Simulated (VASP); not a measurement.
Input of a VASP 6.6.1 run:

File INCAR:

```
SYSTEM = BeIn31O47
ALGO = Normal
EDIFF = 1E-6
ENCUT = 520
GGA = PE
GGA_COMPAT = .FALSE.
ISIF = 2
ISMEAR = -1
LASPH = .TRUE.
LCHARG = .FALSE.
LREAL = Auto
LWAVE = .FALSE.
NBANDS = 388
NELECT = 686.0
NELM = 120
PREC = Accurate
SIGMA = 0.01
```

File KPOINTS:

```
k-points
0
G
  1 1 1
  0 0 0
```

File POSCAR:

```
BeIn31O47
1.0
   10.2885650300      0.0000000000      0.0000000000
    0.0000000000     10.2885650300      0.0000000000
    0.0000000000      0.0000000000     10.2885650300
In Be O
31 1 47
Direct
    0.0008533746      0.7421862016      0.5435386746
    0.5024506318      0.2532044063      0.0284138749
   -0.0140358738      0.2413944989      0.4721889774
    0.5046159484      0.7504140740      0.9604628023
    0.2697328531      0.7531201851      0.2356195439
    0.7436676522      0.2495241069      0.7500172257
    0.2446327542      0.2562654746      0.7477151554
    0.7542647568      0.7467499090      0.2511289954
    0.0339583799      0.4974230114      0.2513906451
    0.5333262689      0.0022349084      0.7446548647
    0.4724930042      0.0005097893      0.2484618596
    0.9643674284      0.4992137373      0.7524420536
    0.0023587352      0.7505428578      0.0350695164
    0.4932405039      0.2560902315      0.5307040374
   -0.0019881295      0.2499317439      0.9664746222
    0.4952489473      0.7443783441      0.4648851405
    0.2487124290      0.0373557439      0.4977845778
    0.7499889418      0.5346229512     -0.0019255358
    0.0319731662     -0.0008572624      0.7501628242
    0.5373624003      0.5020104344      0.2470849912
    0.2531058503      0.7520256690      0.7448099883
    0.7498847485      0.2467989455      0.2480216622
    0.2571550058      0.2436196877      0.2369155458
    0.7476375935      0.7482789852      0.7497940653
    0.4554620578      0.5052557849      0.7423920613
    0.9711654610     -0.0021706623      0.2498969480
    0.2516441304      0.4694043325      0.0013258409
    0.7481006319      0.9599329908      0.5015243608
    0.2537671670      0.9680055451     -0.0077521015
    0.7479714593      0.4637463034      0.5001147376
    0.7518261271      0.0319569346     -0.0012359352
    0.2196659100      0.5187288980      0.5514890544
    0.3880222352      0.1591918791      0.3780895575
    0.8905281712      0.6554279416      0.8841345682
    0.6564642378      0.8838540626      0.8866101321
    0.3429533652      0.6221307812      0.8922368643
    0.8453859187      0.1049048139      0.3881483947
    0.1053635757      0.1537235752      0.6159277782
    0.6172364155      0.6565290670      0.1129137053
    0.3505964135      0.1169374929      0.1029796669
    0.8454078848      0.6133770824      0.6134781655
    0.3795323243      0.6517382143      0.6106946869
    0.8924992915      0.1531109533      0.1174665268
    0.1170172902      0.1293738239      0.3447849131
    0.6151061865      0.6085735943      0.8403037717
    0.3956996907      0.6254723551      0.3259296112
    0.8810694177      0.1099962917      0.8442202557
    0.3837465175      0.8923739096      0.8377179884
    0.8875949147      0.3783687024      0.3461554638
    0.3993867938      0.8531272315      0.1076073288
    0.8821962026      0.3433130849      0.6195331401
    0.1133034584      0.3923128238      0.8530284811
    0.6225913897      0.8869612986      0.3448026027
    0.1254987451      0.8914192575      0.1563744794
    0.6053255223      0.3894962989      0.6511946982
    0.1335343652      0.5112660497      0.4242255346
    0.6088176516      0.1536686599      0.8807492564
    0.1117231603      0.8456988875      0.8816472437
    0.6117390503      0.3436512273      0.3802833523
    0.3441237908      0.8888625356      0.3845542103
    0.8420030368      0.3813897262      0.8889810166
    0.3114156338      0.3982030524      0.6054126092
    0.8495089426      0.8819642947      0.1125985010
    0.1555506521      0.6204360843      0.1196196939
    0.6525120831      0.1172469627      0.6064937124
    0.1222120866      0.6061363253      0.6556545038
    0.6200194081      0.1102383079      0.1519648265
    0.3876999356      0.3489410807      0.8785887025
    0.9100381805      0.8288474608      0.3804995146
    0.1526240049      0.8821441060      0.6055854224
    0.6557475197      0.3824140673      0.1092348638
    0.1535584404      0.1200235403      0.8873787524
    0.6602882890      0.6148552283      0.3899634194
    0.3795563316      0.1188056834      0.6506048201
    0.8869267943      0.6069516965      0.1565523467
    0.3835307439      0.3894904672      0.1528045938
    0.8815307065      0.8861990932      0.6540711927
    0.1128157325      0.3462446891      0.1249750569
    0.6073935463      0.8420691296      0.6155092553
```

Potentials or basis: VASP PAW PBE potentials, release 64 (In_d, Be, O).

Run with:

```console
$ cat potpaw_PBE.64/In_d/POTCAR potpaw_PBE.64/Be/POTCAR potpaw_PBE.64/O/POTCAR > POTCAR
$ mpirun -np 1 vasp_gam > vasp.out
```

(1) Estimate the largest force.

Results:

(1) 0.045 eV/Å.

Caveat: the k points lie up to 0.61 Å⁻¹ apart; the cell carries a net charge on a neutralising background, which shifts energy and pressure.

Cost: the PBE single point behind this (79 atoms in its input) took 20 min on one MPI rank of Intel Xeon Platinum 8259CL (Skylake/Cascade Lake). The host was shared, so the time is rough.
